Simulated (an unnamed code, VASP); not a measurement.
## Y: VASP beside the unnamed code

```
Y
1.0
     2.02981   -6.43899    0.00000
     2.02981    6.43899    0.00000
     0.00000    0.00000    5.37196
Y
4
Direct
  0.09800 0.90200 0.91000
  0.59800 0.40200 0.59000
  0.90200 0.09800 0.09000
  0.40200 0.59800 0.41000
```

Alike in both runs: task single point; functional r2SCAN; k mesh 6 × 6 × 4; occupations gaussian, width 0.1 eV; no spin polarisation.

|  | VASP | unnamed code |
| --- | --- | --- |
| version | VASP 6.6.1 | unnamed code |
| potentials or method | VASP PAW PBE potentials, release 64 (Y_sv) | scalar-relativistic, plane waves, PAW |
| plane-wave cutoff (eV) | 520 | 500 |
| valence electrons in the cell | 44 | 44 |

VASP gave:

| Quantity | Value |
| --- | --- |
| gap on the k mesh at the Fermi level (eV) | none |
| pressure (GPa) | -0.4 |
| traceless stress, the component that is largest in VASP (GPa) | 2.17 |
| rms of the force components (eV/Å) | 1.392 |

Problem. What did the unnamed code give for the same quantities?

Solution. gap on the k mesh at the Fermi level (eV): none; pressure (GPa): -0.5; traceless stress, the component that is largest in VASP (GPa): 2.14; rms of the force components (eV/Å): 1.374.

VASP's potentials were made for PBE, not for r2SCAN. Atom by atom the forces differ by 0.018 eV/Å (rms over components). A gap of «none» marks a metal or a gap that the smearing closes.
